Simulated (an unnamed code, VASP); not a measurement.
**Two plane-wave programs on W**

Contents of INCAR:

```
SYSTEM = W
PREC = Accurate ; ENCUT = 520
EDIFF = 1E-6 ; ISMEAR = -1
SIGMA = 0.1 ; LREAL = .False.
LASPH = .True. ; NELM = 80
ALGO = Normal ; ISIF = 2
LWAVE = .False. ; LCHARG = .True.
LELF = .True. ; LVHAR = .True.
NBANDS = 28
```

File KPOINTS:

```
Automatic mesh
0
Gamma
  9 9 14
  0 0 0
```

File POSCAR:

```
W
1.0
    4.6742053940      0.0000000000      0.0000000000
   -2.3371026970      4.0479806137      0.0000000000
    0.0000000000      0.0000000000      2.5993342281
W
3
Direct
    0.0000000000      0.0000000000      0.0000000000
    0.3333333333      0.6666666667      0.5000000000
    0.6666666667      0.3333333333      0.5000000000
```

Input for the unnamed code:

```yaml
crystal:
  lattice:
    - [4.674205394, 0.0, 0.0]
    - [-2.337102697, 4.0479806137, 0.0]
    - [0.0, 0.0, 2.5993342281]
  atoms:
    - { symbol: W, position: [0.0, 0.0, 0.0] }
    - { symbol: W, position: [0.3333333333, 0.6666666667, 0.5] }
    - { symbol: W, position: [0.6666666667, 0.3333333333, 0.5] }
hamiltonian:
  xc: lda
  pseudopotentials:
    kind: paw
    paw:
      W: "pseudopotentials/W.paw"
basis:
  ecutwfc: 420
  fft_grid_basis: typed
kpoints:
  mp_grid: { grid: [9, 9, 14], shift: [0, 0, 0] }
magnetization:
  spin_polarized: false
scf:
  occupations: { method: fermi_dirac, width: 0.1 }
  lower_state_search: "off"
output:
  stress: true
```

Alike in both runs: task single point; functional LDA; k mesh 9 × 9 × 14; occupations fermi-dirac, width 0.1 eV; no spin polarisation.

|  | VASP | unnamed code |
| --- | --- | --- |
| version | VASP 6.6.1 | unnamed code |
| potentials or method | VASP PAW LDA potentials, release 64 (W_sv), cutoff 520 eV | plane waves (420 eV) with PAW, scalar-relativistic |
| valence electrons in the cell | 42 | 42 |

|  | VASP | unnamed code | unnamed code less VASP |
| --- | --- | --- | --- |
| pressure (GPa) | -9.3 | -10.9 | -1.59 |
| traceless stress, the component that is largest in VASP (GPa) | -1.61 | -2.02 | -0.407 |

LDA's correlation is that of Perdew and Zunger in VASP and of Perdew and Wang (1992) in the unnamed code.

Spin-orbit coupling is off throughout.
